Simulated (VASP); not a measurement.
Pt, 1 atom in the cell. The structure is cubic, space group Fm-3m (No. 225). The conventional cell has a = 3.990 Å, b = 3.990 Å, c = 3.990 Å, α = 90.00°, β = 90.00°, γ = 90.00°. Within 3.7 Å of Pt (site symmetry m-3m) lie 12 Pt at 2.82 Å. 

```yaml
Program: VASP 6.6.1
Task: single point
Functional: RPBE
Potentials_or_basis: VASP PAW PBE potentials, release 64 (Pt)
Cutoff: 500 eV
k_mesh: 8 × 8 × 8
Occupations: gaussian, width 0.1 eV
Spin: no spin polarisation
Dipole_correction: no
Further_INCAR_settings: ALGO = Normal; EDIFF = 1e-06; NBANDS = 11
```

Potentials or basis: VASP PAW PBE potentials, release 64 (Pt).

The run is started by

```sh
$ cat potpaw_PBE.64/Pt/POTCAR > POTCAR
$ mpirun -np 1 vasp_std > vasp.out
```

Hardware: 1 thread of AMD EPYC (Zen 3) (shared host).

How long does it take, and how much memory?

Wall time 6.3 s on 1 thread of AMD EPYC (Zen 3), with other jobs on the host, peak memory 0.11 GiB. Counts: scf iterations 10, k points 29.
